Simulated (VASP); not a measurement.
Write the native input for VASP 6.6.1 that does the following.

```
Task                   : single point
Functional             : PBEsol
Potentials or basis    : VASP PAW PBE potentials, release 64 (Ca_sv, F)
Cutoff                 : 600 eV
k mesh                 : 4 × 4 × 4
Occupations            : gaussian, width 0.05 eV
Spin                   : no spin polarisation
Dipole correction      : no
Further INCAR settings : ALGO = Normal; EDIFF = 1e-06; NBANDS = 60
```

The structure of CaF2 lies in POSCAR:

```
CaF2
1.0
    5.4207639070      0.0000000000      0.0000000000
    0.0000000000     -5.4207639070      0.0000000000
    0.0000000000      0.0000000000     -5.4207639070
Ca F
4 8
Direct
    0.0000000000      0.0000000000      0.0000000000
    0.5000000000      0.5000000000      0.0000000000
    0.5000000000      0.0000000000      0.5000000000
    0.0000000000      0.5000000000      0.5000000000
    0.2793499271      0.2206500729      0.2500000000
    0.7500000000      0.7500000000      0.2500000000
    0.7500000000      0.2500000000      0.7500000000
    0.2500000000      0.7500000000      0.7500000000
    0.7500000000      0.7500000000      0.7500000000
    0.2500000000      0.2500000000      0.7500000000
    0.2500000000      0.7500000000      0.2500000000
    0.7500000000      0.2500000000      0.2500000000
```

This cell differs from its parent crystal: atom 5 (F) moved +0.225 Å along Cartesian [1 1 0].

The input as run:

INCAR

```
SYSTEM = CaF2
ALGO = Normal
EDIFF = 1E-6
ENCUT = 600
GGA = PS
GGA_COMPAT = .False.
ISIF = 2
ISMEAR = 0
LASPH = .True.
LCHARG = .True.
LELF = .True.
LREAL = .False.
LVHAR = .True.
LWAVE = .False.
NBANDS = 60
NELM = 120
PREC = Accurate
SIGMA = 0.05
```

KPOINTS

```
k-points
0
Gamma
  4 4 4
  0 0 0
```

Potentials or basis: VASP PAW PBE potentials, release 64 (Ca_sv, F).

Run with:

```sh
$ cat potpaw_PBE.64/Ca_sv/POTCAR potpaw_PBE.64/F/POTCAR > POTCAR
$ mpirun -np 1 vasp_std > vasp.out
```

It gave:

```json
{"Pressure": "0.6 GPa", "Largest force": "1.282 eV/Å", "Band gap on the k mesh": "7.17 eV"}
```

Caveat: the cell differs from its parent crystal (atom 5 (F) moved +0.225 Å along Cartesian [1 1 0]); the PAW data sets were made with another functional, which shifts forces and pressure a little.

Run time: 9.9 min on 1 thread of Intel Xeon 8259CL (shared host), peak memory 0.44 GiB.
